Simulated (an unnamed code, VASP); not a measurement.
Two plane-wave programs on InGaAs

```
In As Ga
1.0
     4.33535    0.00000    0.00000
    -2.16768    3.75453    0.00000
     0.00000    0.00000   17.66953
In As Ga
1 1 1
Direct
  0.33333 0.66667 0.26427
  0.66667 0.33333 0.22638
  0.66667 0.33333 0.38821
```

Alike in both runs: task single point; functional PBE; dispersion D3(BJ); k mesh 6 × 6 × 1; occupations gaussian, width 0.05 eV; collinear spin.

|  | VASP | unnamed code |
| --- | --- | --- |
| version | VASP 6.6.1 | unnamed code |
| potentials or method | VASP PAW PBE potentials, release 64 (In_d, As, Ga_d), cutoff 400 eV | scalar-relativistic, plane waves, PAW |
| valence electrons in the cell | 31 | 41 |

|  | VASP | unnamed code | unnamed code less VASP |
| --- | --- | --- | --- |
| gap on the k mesh at the Fermi level (eV) | none | none | - |
| rms of the force components (eV/Å) | 0.307 | 0.301 | -0.0056 |
| net moment per atom (μB) | 0.00 | 0.00 | 0.000 |
| work function, face that differs most (eV) | 4.99 | 4.99 | -0.005 |

Atom by atom the forces differ by 0.007 eV/Å (rms over components). A gap of «none» marks a metal or a gap that the smearing closes. VASP's potentials hold 31 valence electrons a cell and the unnamed code's 41, so a difference there can come from the potentials and not from the codes. The unnamed code's warnings: filled band counts differ across k points, seeded moment not kept, stability check not made, xc potential rough in thin density.

How long it took:

- unnamed code: 21 s of wall time on 1 thread of an Arm Neoverse V2, started by `dft run input.yaml --threads 1 --pin off --max-ram 3072MiB --backend cpu --events-out ev --progress --plain --runs-dir out`.

Each time is that of a single run on a shared host, so it is rough. A time includes anything else that the run computed. The unnamed code was a development build.
